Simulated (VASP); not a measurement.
Set up this calculation in VASP 6.6.1, as the native input.

```yaml
Task: single point
Functional: PBE
Potentials_or_basis: VASP PAW PBE potentials, release 64 (Ge_d, Si, Ti_sv)
Cutoff: 410 eV
k_mesh: 5 × 3 × 3
Occupations: fermi-dirac, width 0.5 eV
Spin: no spin polarisation
Dipole_correction: no
Further_INCAR_settings: ALGO = Normal; EDIFF = 1e-06; NBANDS = 92
```

The structure of Ti6Si16Ge (a cell with a defect) lies in POSCAR:

```
Ti6Si16Ge
1.0
    0.0000000000      4.1490619400      4.3519393600
    4.7998678200      0.0000000000      8.7038787200
    4.7998678200      8.2981238800      0.0000000000
Ge Si Ti
1 16 6
Direct
    0.7699506486      0.3650402185      0.3650211546
    0.8517021207      0.0650641008      0.4284014376
    0.1611281358      0.4262395372      0.0661484604
    0.0509833582      0.2088866161      0.0375037184
    0.4537888877      0.0355570157      0.2116445893
    0.8232601705      0.0879059923      0.9275120287
    0.1584587096      0.4216683531      0.5758208233
    0.1233230692      0.1951906583      0.5380191547
    0.4026405278      0.0450074454      0.7077420989
    0.8465340815      0.5734921896      0.4250400848
    0.1452247497      0.9249258107      0.0903924097
    0.0902709095      0.7055843580      0.0475229492
    0.4091568833      0.5357556239      0.1972724237
    0.8278240731      0.5838366773      0.9225108882
    0.1583372540      0.9202896686      0.5860431178
    0.0592197921      0.7239381545      0.5533171342
    0.3855759983      0.5508516691      0.7262098244
    0.4985526667      0.2490960930      0.7522966445
    0.7534041167      0.3761584114      0.8680738813
    0.4973520451      0.7500046353      0.2515812083
    0.7568517826      0.8658707170      0.3786814038
    0.4993354783      0.7488633468      0.7513849349
    0.7358058297      0.8806935903      0.8830740437
```

The input as run:

INCAR

```
ALGO = Normal
EDIFF = 1E-6
ENCUT = 410
GGA = PE
GGA_COMPAT = False
ISIF = 2
ISMEAR = -1
LASPH = True
LCHARG = False
LREAL = False
LWAVE = False
NBANDS = 92
NELM = 120
PREC = Accurate
SIGMA = 0.5
```

KPOINTS

```
k-points
0
Gamma
  5 3 3
```

Potentials or basis: VASP PAW PBE potentials, release 64 (Ge_d, Si, Ti_sv).

Run with:

```sh
$ cat potpaw_PBE.64/Ge_d/POTCAR potpaw_PBE.64/Si/POTCAR potpaw_PBE.64/Ti_sv/POTCAR > POTCAR
$ mpirun -np 1 vasp_std > vasp.out
```

Results of the run:

```
Pressure               : 0.9 GPa
Largest force          : 0.009 eV/Å
Band gap on the k mesh : zero (bands 75 and 76 overlap by 0.58 eV)
```

Caveat: so wide a smearing shifts energies and pressures.

It took 67 min on 1 thread of Intel Xeon 8259CL, on a shared host, peak memory 0.66 GiB.
